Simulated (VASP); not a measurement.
# Al3Ga5O12 (P1) in VASP: further runs

Al3Ga5O12 is run at these levels: PBEsol; tasks: single point.

All numbers are computed with VASP 6.6.1; they aren't measurements. Logs are shortened: lines on timing, memory, paths and dates and some standing lists are left out, and cuts for length are marked.

**1. The cell of the first run**

The typed cell holds 120 atoms: a = 12.102 Å, b = 8.989 Å, c = 11.488 Å, α = 90.00°, β = 103.85°, γ = 90.00°.

**2. Single point, PBEsol**

INCAR reads:

```
ALGO     = Normal         # electronic algorithm
EDIFF    = 1E-6           # SCF threshold, eV
ENCUT    = 700            # plane-wave cutoff, eV
GGA      = PS             # functional
GGA_COMPAT= F            
ISIF     = 2              # what is computed and relaxed
ISMEAR   = -1             # smearing method
ISYM     = -1           
KPAR     = 1            
LASPH    = T              # aspherical terms in the spheres
LCHARG   = F              # write CHGCAR
LREAL    = Auto         
LWAVE    = F              # write WAVECAR
NBANDS   = 504            # bands
NELM     = 120            # most SCF steps
PREC     = Accurate       # precision mode
SIGMA    = 0.05           # smearing width, eV
```

KPOINTS reads:

```
explicit points
1
Reciprocal
  0.25000000   0.25000000   0.25000000 1
```

POSCAR reads:

```
Al3Ga5O12
1.0
   12.1019116715      0.0000000000     -0.0107917769
    0.0000000000      8.9886094360      0.0000000000
   -2.7400948309      0.0000000000     11.1569353851
Ga Al O
30 18 72
Direct
    0.4071550000      0.1651670000      0.1030360000
    0.4117940000      0.1669560000      0.6036740000
    0.4095480000      0.5040950000      0.1017050000
    0.4085320000      0.8318920000      0.6018290000
    0.1564830000      0.1651550000      0.6543830000
    0.1591840000      0.8311050000      0.1540120000
[... 112 lines left out ...]
    0.9968980000      0.8323720000      0.1277330000
    0.9980050000      0.8401150000      0.6305850000
```

Potentials or basis: VASP PAW PBE potentials, release 64 (Ga_d, Al, O).

The run is started by

```sh
$ cat potpaw_PBE.64/Ga_d/POTCAR potpaw_PBE.64/Al/POTCAR potpaw_PBE.64/O/POTCAR > POTCAR
$ mpirun -np 4 vasp_std > vasp.out
```

OUTCAR:

```text
EDIFF = 1E-6
   ENCUT = 700
   GGA = PS
   ISIF = 2
   ISMEAR = -1
   ISYM = -1
   LASPH = T
   LREAL = Auto
   NELM = 120
   PREC = Accurate

 ion  position               nearest neighbor table
   1  0.407  0.165  0.103-  50 1.83  93 1.83  91 1.84  55 1.86  32 3.01
   2  0.412  0.167  0.604-  49 1.83  94 1.84  92 1.84  56 1.87  31 3.01
   3  0.410  0.504  0.102-  52 1.83  93 1.84  95 1.84  57 1.87  32 2.93
   4  0.409  0.832  0.602-  96 1.84  53 1.84  92 1.85  60 1.88  31 2.97
   5  0.156  0.165  0.654-  70 1.94  68 1.95 116 1.95  56 2.01  80 2.09  82 2.11  36 2.99  35 3.03

   6  0.159  0.831  0.154- 119 1.91  67 1.94  71 1.95  59 2.00  83 2.08  79 2.13  34 2.97  33 3.03
                            43 3.05
   7  0.088  0.999  0.898-  67 1.84  62 1.84  66 1.84  80 1.87  38 2.99
   8  0.092  0.334  0.398-  63 1.83  70 1.84  61 1.84  81 1.87  37 3.01
   9  0.089  0.336  0.900-  69 1.83  62 1.84  64 1.85  82 1.88  38 2.97
  10  0.094  0.668  0.400-  72 1.83  63 1.84  65 1.84  83 1.87  37 2.98
  11  0.910  0.001  0.100- 119 1.83  74 1.83 115 1.84  85 1.87
  12  0.911  0.334  0.100- 117 1.84 115 1.84  76 1.84  87 1.88
  13  0.908  0.665  0.100-  78 1.83 119 1.83 117 1.84  89 1.87
  14  0.914  0.667  0.606-  77 1.83 120 1.84 118 1.84  90 1.87  39 2.99  40 3.00
  15  0.658  0.997  0.156- 103 1.94  91 1.95 107 1.95  85 2.01 113 2.06 109 2.08  42 2.95
  16  0.659  0.335  0.157-  93 1.93 103 1.94 105 1.94  87 2.00 111 2.07 109 2.07  42 3.00
  17  0.660  0.334  0.657- 106 1.93 104 1.93  94 1.96  88 2.03 112 2.05 110 2.08  41 3.02  46 3.05
                            47 3.06
  18  0.659  0.668  0.658- 108 1.93  96 1.94 106 1.94  90 2.02 112 2.06 114 2.10  41 2.97  48 3.05
                            47 3.06
  19  0.339  0.999  0.342-  97 1.92  53 1.94  49 1.95  79 1.98  55 2.06  59 2.11  43 2.99  33 3.04
[... 7 lines left out ...]
  23  0.592  0.166  0.400- 104 1.83  97 1.83  99 1.83 109 1.86
  24  0.592  0.164  0.896- 103 1.83 100 1.83  98 1.84 110 1.87  45 2.99
  25  0.589  0.502  0.397-  99 1.83 106 1.83 101 1.83 111 1.86
  26  0.590  0.504  0.897- 105 1.83 100 1.84 102 1.85 112 1.87  45 2.94
  27  0.590  0.832  0.399-  97 1.83 108 1.84 101 1.84 113 1.87
  28  0.844  0.166  0.346-  73 1.94  61 1.94  75 1.94 109 2.01  85 2.07  87 2.07
  29  0.841  0.500  0.344-  63 1.92  77 1.93  75 1.95 111 2.01  87 2.06  89 2.08  42 3.08
  30  0.844  0.834  0.343-  77 1.93  65 1.94  73 1.94 113 2.03  85 2.04  89 2.07  42 3.08
  31  0.406  0.502  0.601-  96 1.77  51 1.77  94 1.77  58 1.81   4 2.97   2 3.01  35 3.23  43 3.27

  32  0.410  0.830  0.102-  91 1.76  95 1.77  54 1.77  59 1.81   3 2.93   1 3.01  42 3.27  44 3.27

  33  0.159  0.168  0.159- 115 1.86  67 1.89  69 1.90  55 1.92  81 2.01  79 2.02  34 2.99   6 3.03
                            19 3.04  21 3.06
  34  0.159  0.500  0.157- 117 1.87  69 1.89  71 1.89  57 1.95  83 2.00  81 2.01   6 2.97  33 2.99
                            43 3.03  21 3.05  38 3.27
  35  0.159  0.502  0.661-  72 1.88 118 1.88  70 1.90  58 1.96  82 1.98  84 2.02  36 2.97  44 3.01
                             5 3.03  22 3.04  31 3.23  40 3.28  38 3.36
  36  0.157  0.833  0.659-  72 1.87 120 1.88  68 1.90  60 1.95  80 1.98  84 2.05  35 2.97   5 2.99
                            44 3.03  20 3.06  37 3.27  39 3.27
  37  0.093  0.999  0.399-  65 1.76  61 1.76  68 1.77  79 1.81  10 2.98   8 3.01  36 3.27
  38  0.090  0.666  0.897-  71 1.77  64 1.77  66 1.77  84 1.81   9 2.97   7 2.99  44 3.25  47 3.26
                            34 3.27  48 3.28  35 3.36
  39  0.910  1.000  0.605-  73 1.77 120 1.77 116 1.77  86 1.81  14 2.99  40 3.00  41 3.22  36 3.27
                            46 3.36
  40  0.911  0.333  0.605- 116 1.77 118 1.77  75 1.77  88 1.81  39 3.00  14 3.00  35 3.28  46 3.36

  41  0.662  0.998  0.662- 108 1.88 104 1.88  92 1.89  86 1.96 110 1.98 114 2.00  18 2.97  48 3.01
                            17 3.02  46 3.02  39 3.22
  42  0.659  0.668  0.158- 105 1.88  95 1.88 107 1.89  89 1.94 113 1.98 111 2.00  15 2.95  16 3.00
                            29 3.08  30 3.08  45 3.26  32 3.27
  43  0.339  0.666  0.340- 101 1.87  53 1.89  51 1.89  83 1.93  57 1.99  59 2.02  21 2.96  19 2.99
                            34 3.03   6 3.05  31 3.27
  44  0.340  0.668  0.839-  52 1.87  54 1.89 102 1.90  60 1.97  84 1.99  58 2.01  20 2.95  22 3.00
                            35 3.01  36 3.03  38 3.25  32 3.27  45 3.30
  45  0.592  0.832  0.897-  98 1.77 107 1.77 102 1.77 114 1.81  26 2.94  24 2.99  48 3.24  42 3.26
                            44 3.30
  46  0.842  0.167  0.839-  62 1.86  74 1.89  76 1.90 110 1.94  88 2.02  86 2.05  47 3.00  48 3.00
                            41 3.02  17 3.05  39 3.36  40 3.36
  47  0.843  0.500  0.841-  64 1.87  78 1.89  76 1.89 112 1.94  90 2.01  88 2.03  48 2.99  46 3.00
                            18 3.06  17 3.06  38 3.26
  48  0.842  0.833  0.842-  66 1.89  74 1.89  78 1.89 114 1.96  90 1.99  86 2.04  47 2.99  46 3.00
[... 80 lines left out ...]
   NGXF,Y,Z  is equivalent  to a cutoff of  29.67, 29.59, 28.94 a.u.
 SYSTEM =  unknown system
   PREC   = accura    normal or accurate (medium, high low for compatibility)
   ISTART =      0    job   : 0-new  1-cont  2-samecut
   ICHARG =      2    charge: 1-file 2-atom 10-const
   ISPIN  =      1    spin polarized calculation?
   LNONCOLLINEAR =      F non collinear calculations
   LSORBIT =      F    spin-orbit coupling
   LASPH  =      T    aspherical Exc in radial PAW
   ENCUT  =  700.0 eV  51.45 Ry    7.17 a.u.  26.11 19.39 24.78*2*pi/ulx,y,z
   NELM   =    120;   NELMIN=  2; NELMDL= -5     # of ELM steps
   EDIFF  = 0.1E-05   stopping-criterion for ELM
   LREAL  =      T    real-space projection
   EDIFFG = 0.1E-04   stopping-criterion for IOM
   NSW    =      0    number of steps for IOM
   IBRION =     -1    ionic relax: 0-MD 1-quasi-New 2-CG
   NFREE  =      0    steps in history (QN), initial steepest desc. (CG)
   ISIF   =      2    stress and relaxation
   ISYM   =     -1    0-nonsym 1-usesym 2-fastsym
   POTIM  = 0.5000    time-step for ionic-motion
   TEBEG  =    0.0;   TEEND  =   0.0 temperature during run
   PSTRESS=    0.0 pullay stress
   NELECT =     876.0000    total number of electrons
   NUPDOWN=      -1.0000    fix difference up-down
   EMIN   =  10.00;   EMAX   =-10.00  energy-range for DOS
   EFERMI =   0.00;   METHOD = LEGACY
   ISMEAR =    -1;   SIGMA  =   0.05  broadening in eV -4-tet -1-fermi 0-gaus
   EFERMI_NEDOS =   21; number of points for ismear=-14 and -15
   IALGO  =     38    algorithm
   IMIX   =      4    mixing-type and parameters
     AMIX     =   0.40;   BMIX     =  1.00
     AMIX_MAG =   1.60;   BMIX_MAG =  1.00
  volume/ion in A,a.u.               =      10.11        68.24
  Fermi-wavevector in a.u.,A,eV,Ry     =   1.468625  2.775298 29.345834  2.156858
  Thomas-Fermi vector in A             =   2.584100
   LORBIT       =      0    0 simple, 1 ext, 2 COOP (PROOUT), +10 PAW based schemes
   GGA     = PS    functional components
   LHFCALC =     F    Hartree Fock is set to
   AEXX    =    0.0000 exact exchange contribution
   IVDW    =     0    specifies the selected vdW correction
   LEPSILON=     F    determine dielectric tensor
   LRPA    =     F    only Hartree local field effects (RPA)
 non-spin polarized calculation
  energy-cutoff  :      700.00
  volume of cell :     1213.38
 maximum number of plane-waves:     51013
 NGX is ok and might be reduce to   108

 number of electron     876.0000000 magnetization

 Free energy of the ion-electron system (eV)
  ---------------------------------------------------
  ext. energy  EPLUGINS =         0.00000000
  ---------------------------------------------------
  free energy    TOTEN  =      -831.68612514 eV

  energy without entropy =     -831.68612514  energy(sigma->0) =     -831.68612514

 E-fermi :   5.5043     XC(G=0): -11.6944

 val. band max:        4.2490399290   @ k =   0.2500   0.2500   0.2500
 cond. band min:       7.9621316052   @ k =   0.2500   0.2500   0.2500
 fundamental gap:      3.7130916762
 Fermi energy:         5.5042565659

 k-point     1 :       0.2500    0.2500    0.2500
  band No.  band energies     occupation
      1     -14.5857      2.00000
      2     -14.4476      2.00000
      3     -14.4162      2.00000
      4     -14.2329      2.00000
      5     -14.1883      2.00000
      6     -14.0772      2.00000
[... 442 lines left out ...]
    449      10.2259      0.00000
    450      10.2629      0.00000
 [bands above 450 left out]

------------------------ aborting loop because EDIFF is reached ----------------------------------------

  FORCE on cell =-STRESS in cart. coord.  units (eV):
  Direction    XX          YY          ZZ          XY          YZ          ZX
  --------------------------------------------------------------------------------------
  -------------------------------------------------------------------------------------
  Total       -0.8077299     -0.0270955     -0.7489154     -0.1873864      0.2227905     -0.5105089
  in kB       -1.0665481     -0.0357777     -0.9888879     -0.2474299      0.2941785     -0.6740896
  external PRESSURE =      -0.6970712 kB  Pullay stress =       0.0000000 kB

 VOLUME and BASIS-vectors are now :
 -----------------------------------------------------------------------------
  energy-cutoff  :      700.00
  volume of cell :     1213.38
      direct lattice vectors                 reciprocal lattice vectors
    12.101911671  0.000000000 -0.010791777     0.082649674  0.000000000  0.020298401
     0.000000000  8.988609436  0.000000000     0.000000000  0.111251914  0.000000000
    -2.740094831  0.000000000 11.156935385     0.000079945  0.000000000  0.089649982

 POSITION                                       TOTAL-FORCE (eV/Angst)
 -----------------------------------------------------------------------------------
      4.64503      1.48462      1.14517        -0.007437      0.005021      0.002451
      3.32937      1.50070      6.73071        -0.001575      0.006238      0.001313
      4.67763      4.53111      1.13030        -0.002287      0.001727     -0.003334
      3.29495      7.47755      6.71016        -0.003881     -0.005328     -0.001627
      0.10067      1.48451      7.29922        -0.010604      0.001629     -0.012636
      1.50442      7.47048      1.71658        -0.023647      0.004788     -0.015256
[... 112 lines left out ...]
     11.71437      7.48187      1.41435        -0.007173     -0.001164     -0.002740
     10.34991      7.55147      7.02463         0.020585     -0.009798      0.002869
 -----------------------------------------------------------------------------------
    total drift:                                0.005112     -0.005884      0.002426

  FREE ENERGIE OF THE ION-ELECTRON SYSTEM (eV)
  ---------------------------------------------------
  free  energy   TOTEN  =      -831.6861251446 eV

  energy  without entropy=     -831.6861251446  energy(sigma->0) =     -831.68612514
```

Wall time 9.5 min (4 MPI ranks of Intel Xeon 6975P-C (Granite Rapids), shared host); peak memory 0.73 GiB.

Results:

- Free energy: -831.6861 eV
- Pressure: -0.1 GPa
- Largest force: 0.037 eV/Å
- Band gap on the k mesh: 3.71 eV

Forces on the atoms (eV/Å):
```
Ga  -0.007  0.005  0.002
Ga  -0.002  0.006  0.001
Ga  -0.002  0.002 -0.003
Ga  -0.004 -0.005 -0.002
Ga  -0.011  0.002 -0.013
Ga  -0.024  0.005 -0.015
Ga   0.001 -0.004  0.006
Ga  -0.006 -0.006 -0.002
Ga  -0.006 -0.007  0.010
Ga  -0.011  0.000  0.002
Ga   0.014 -0.005 -0.004
Ga   0.005  0.001 -0.004
Ga   0.004  0.016 -0.003
Ga   0.009  0.006 -0.004
Ga  -0.009  0.002 -0.020
Ga  -0.019 -0.002 -0.023
Ga  -0.013 -0.002 -0.015
Ga  -0.018  0.001 -0.014
Ga   0.017 -0.003  0.011
Ga   0.015  0.004  0.018
Ga   0.017  0.004  0.014
Ga   0.011 -0.002  0.015
Ga  -0.005  0.009  0.003
Ga   0.006  0.002 -0.006
Ga  -0.003 -0.006  0.000
Ga   0.003  0.007  0.006
Ga   0.003 -0.001  0.004
Ga   0.012 -0.004  0.013
Ga   0.023  0.001  0.029
Ga   0.013 -0.007  0.026
Al  -0.017 -0.003  0.009
Al  -0.018 -0.001  0.009
Al  -0.006 -0.002 -0.003
Al  -0.001  0.002 -0.001
Al  -0.003  0.000  0.005
Al  -0.006 -0.004  0.003
Al   0.015 -0.001 -0.009
Al   0.012  0.004 -0.013
Al  -0.012 -0.002  0.015
Al  -0.010  0.004  0.008
Al   0.001 -0.001  0.006
Al  -0.009  0.001  0.003
Al   0.007 -0.003 -0.005
Al   0.000 -0.001 -0.006
Al   0.020 -0.001 -0.014
Al   0.002  0.002 -0.005
Al   0.009 -0.001 -0.008
Al   0.009  0.001 -0.005
O   -0.003  0.001  0.026
O   -0.004  0.001  0.024
O   -0.004  0.018 -0.002
O   -0.003  0.014  0.013
O    0.002 -0.017  0.014
O   -0.006 -0.015 -0.003
O    0.000  0.001 -0.028
O    0.020  0.001 -0.017
O   -0.007  0.019 -0.008
O   -0.004  0.017 -0.009
O    0.018 -0.021  0.002
O   -0.001 -0.016 -0.009
O    0.001  0.016  0.001
O   -0.011 -0.004  0.002
O    0.008 -0.002  0.003
O   -0.019 -0.011 -0.004
O    0.002 -0.013  0.001
O   -0.023  0.012 -0.005
O    0.001  0.018 -0.007
O    0.001 -0.017  0.007
O    0.001 -0.004  0.000
O    0.003  0.019 -0.008
O    0.006 -0.021  0.006
O   -0.003  0.000 -0.007
O   -0.012  0.002  0.006
O   -0.001  0.001  0.001
O   -0.011 -0.001  0.006
O    0.001  0.001 -0.001
O   -0.009  0.001  0.022
O   -0.002 -0.001  0.002
O   -0.017  0.022 -0.004
O   -0.016 -0.021 -0.001
O   -0.015 -0.001 -0.019
O   -0.015  0.019 -0.004
O    0.007 -0.024  0.009
O    0.011  0.002 -0.008
O    0.016  0.003 -0.017
O   -0.014  0.000  0.011
O    0.018 -0.001 -0.017
O    0.015 -0.002  0.021
O   -0.010 -0.001 -0.028
O    0.010 -0.001  0.021
O   -0.005  0.016 -0.002
O    0.012 -0.001  0.003
O   -0.007 -0.004 -0.002
O   -0.004 -0.013  0.001
O    0.029 -0.016  0.005
O    0.004  0.012  0.003
O    0.008  0.001  0.006
O    0.002  0.016 -0.002
O    0.014 -0.001  0.005
O    0.012  0.000  0.003
O   -0.004  0.000 -0.002
O   -0.024 -0.013 -0.008
O    0.006  0.000 -0.025
O    0.005 -0.016 -0.015
O    0.002  0.016 -0.011
O    0.002 -0.002 -0.027
O    0.006 -0.018  0.005
O    0.004  0.015 -0.014
O   -0.016 -0.001  0.016
O    0.002 -0.018  0.010
O   -0.016  0.023 -0.003
O    0.001 -0.001  0.027
O   -0.018 -0.019  0.000
O    0.005  0.016  0.009
O    0.003  0.000  0.001
O    0.000 -0.002  0.003
O    0.004  0.001 -0.002
O    0.018  0.011  0.000
O   -0.007 -0.001 -0.003
O    0.021 -0.010  0.003
```

Stress tensor (GPa, compression positive):
```
-0.11 -0.02 -0.07
-0.02  0.00  0.03
-0.07  0.03 -0.10
```

Caveat: the PAW data sets were made with another functional, which shifts forces and pressure a little; a shifted mesh leaves out Γ, where band edges can lie. A k mesh can miss the band edges.

**3. Single point, PBEsol**

INCAR reads:

```
SYSTEM = Al3Ga5O12
ALGO = Normal
EDIFF = 1E-6
ENCUT = 700
GGA = PS
GGA_COMPAT = .FALSE.
ISIF = 2
ISMEAR = -1
ISYM = -1
KPAR = 1
LASPH = .TRUE.
LCHARG = .FALSE.
LREAL = Auto
LWAVE = .FALSE.
NBANDS = 504
NELM = 120
PREC = Accurate
SIGMA = 0.05
```

KPOINTS is that of step 2.

POSCAR reads:

```
Al3Ga5O12
1.0
   12.1007910000      0.0000000000     -0.0108180000
    0.0000000000      8.9957320000      0.0000000000
   -2.7398660000      0.0000000000     11.1561120000
Ga Al O
30 18 72
Direct
    0.4078670000      0.1649190000      0.0998790000
    0.4111920000      0.1681460000      0.5994860000
    0.4075710000      0.5016740000      0.1023400000
    0.4105940000      0.8321060000      0.6020540000
    0.1595410000      0.1676500000      0.6590220000
    0.1588320000      0.8334380000      0.1599290000
[... 112 lines left out ...]
    0.9968580000      0.8335090000      0.1298810000
    0.9936650000      0.8343980000      0.6267990000
```

Potentials or basis: VASP PAW PBE potentials, release 64 (Ga_d, Al, O).

The run is started by

```sh
$ cat potpaw_PBE.64/Ga_d/POTCAR potpaw_PBE.64/Al/POTCAR potpaw_PBE.64/O/POTCAR > POTCAR
$ mpirun -np 4 vasp_std > vasp.out
```

Wall time 8.7 min (4 MPI ranks of Intel Xeon 6975P-C (Granite Rapids), shared host); peak memory 0.73 GiB.

It converged, with:

- Free energy: -828.2082 eV
- Pressure: 1.1 GPa
- Largest force: 3.201 eV/Å
- Band gap on the k mesh: 3.84 eV

Forces in eV/Å, atoms in the order of the input:
```
Ga   0.708  0.098  1.751
Ga  -0.554  0.053  1.444
Ga   0.766 -0.117 -0.418
Ga  -0.612  0.825 -0.123
Ga  -0.279 -0.087 -0.548
Ga   0.151  0.224 -0.521
Ga  -0.205  1.968  0.893
Ga   0.449 -1.371 -0.474
Ga   0.723  1.215  0.114
Ga  -0.783  0.063  0.730
Ga  -0.329 -0.117 -0.270
Ga  -0.226  0.555 -0.061
Ga  -0.080 -0.507  0.331
Ga  -0.178 -0.902  0.028
Ga   0.098 -0.269  0.427
Ga  -0.056  0.165 -0.434
Ga  -0.232  0.561  0.314
Ga  -0.245 -0.769  0.135
Ga   0.453  0.108 -0.371
Ga   0.458  0.328 -0.209
Ga   0.046 -0.614  0.526
Ga   0.550  0.274 -0.503
Ga   0.613 -1.053 -0.299
Ga  -0.223  0.710 -0.916
Ga   0.187  0.257  0.250
Ga  -0.117  0.523  0.187
Ga   0.038  0.177 -0.766
Ga  -0.009 -0.263  0.328
Ga  -0.034  0.401  0.144
Ga  -0.052  0.159 -0.080
Al   0.055  0.661  0.972
Al   0.290  0.024  0.807
Al  -0.011 -0.882 -0.048
Al  -0.580  0.358 -0.517
Al   0.097  0.804 -0.150
Al   0.304 -1.264 -0.468
Al  -0.223  0.330 -0.384
Al  -0.278 -0.370 -0.072
Al  -0.422 -0.136 -0.381
Al  -0.608 -0.021  0.048
Al  -0.357  0.403  0.250
Al   0.265  0.026 -0.203
Al  -0.151  0.382  0.079
Al   0.005 -0.476 -0.361
Al   0.152  0.262  0.148
Al  -0.376  0.242  0.165
Al  -0.280  0.074 -0.088
Al   0.347 -0.584 -0.302
O   -0.513  0.521 -0.926
O   -0.748 -0.302 -1.153
O    0.354  0.492  0.063
O   -0.053  1.144  0.094
O   -0.258 -0.972  0.108
O    0.171 -0.740  0.080
O   -0.585  0.439 -0.587
O    1.401  0.059 -0.237
O   -1.304  0.677  0.017
O    0.262  0.402 -0.853
O    1.117 -1.120 -0.524
O   -0.319 -0.252  0.485
O    0.739 -1.118  0.244
O   -1.367 -2.093 -0.329
O   -0.861  1.034 -0.382
O   -0.161  1.496 -0.078
O    0.685  1.102  0.031
O   -1.782 -2.624 -0.435
O    0.070  1.123  0.766
O   -0.448 -0.437 -0.361
O    0.223  0.350  1.218
O    0.231  0.468  0.955
O   -0.187 -1.008 -0.076
O   -0.203  0.309  1.460
O    0.154  0.209  1.410
O    0.282  0.431 -0.062
O    0.249 -0.096  1.449
O    0.112 -0.453 -1.596
O   -0.102 -0.226 -0.442
O    0.295  0.365 -1.397
O   -1.301  0.638  0.474
O    0.175 -0.668 -0.993
O   -0.182  0.292 -0.736
O   -0.645  0.652 -0.274
O    1.804 -1.034 -0.589
O   -0.075  0.205  0.139
O    0.976 -0.096 -0.300
O    0.507  0.196 -0.475
O   -0.047 -0.015  0.298
O    1.303 -0.036 -0.049
O   -0.216 -0.005  0.054
O   -0.229 -0.018  1.533
O   -1.837 -0.841 -0.359
O    1.139 -0.641  0.227
O   -0.630 -0.141 -0.142
O   -0.731  0.959 -0.536
O   -0.332  0.933 -0.040
O   -0.397 -2.140 -0.018
O    0.103 -0.047  0.176
O    0.326 -2.010  0.095
O   -0.727  0.266 -0.123
O   -0.445 -0.618  0.198
O   -1.090  0.475 -0.334
O   -0.609  0.815 -0.173
O    0.700  0.972  0.377
O    0.107 -1.253  0.397
O   -0.123  0.349  0.765
O    0.269 -0.053  0.561
O   -0.314 -1.049 -1.591
O    0.340  1.092  0.205
O   -0.251  0.371  0.799
O    1.342 -0.799 -0.549
O    0.481  0.138 -1.296
O    1.394  0.176 -0.223
O   -0.529 -0.709  0.406
O   -0.644  0.902  1.081
O    1.602 -0.557  0.383
O   -0.702  0.334 -0.258
O    1.367  0.470  0.324
O    0.456 -1.027  0.136
O   -0.218  0.180 -0.048
O    1.171  1.738  0.430
```

Stress tensor (GPa, compression positive):
```
0.54 0.30 0.32
0.30 0.99 0.02
0.32 0.02 1.71
```

Levels at points of the mesh, in eV from the valence-band top:
```
           k point  band 436  band 437  band 438  band 439  band 440  band 441
(0.25, 0.25, 0.25)     -0.09     -0.07      0.00      3.84      4.60      4.76
```

Caveat: the PAW data sets were made with another functional, which shifts forces and pressure a little; a shifted mesh leaves out Γ, where band edges can lie. A k mesh can miss the band edges.
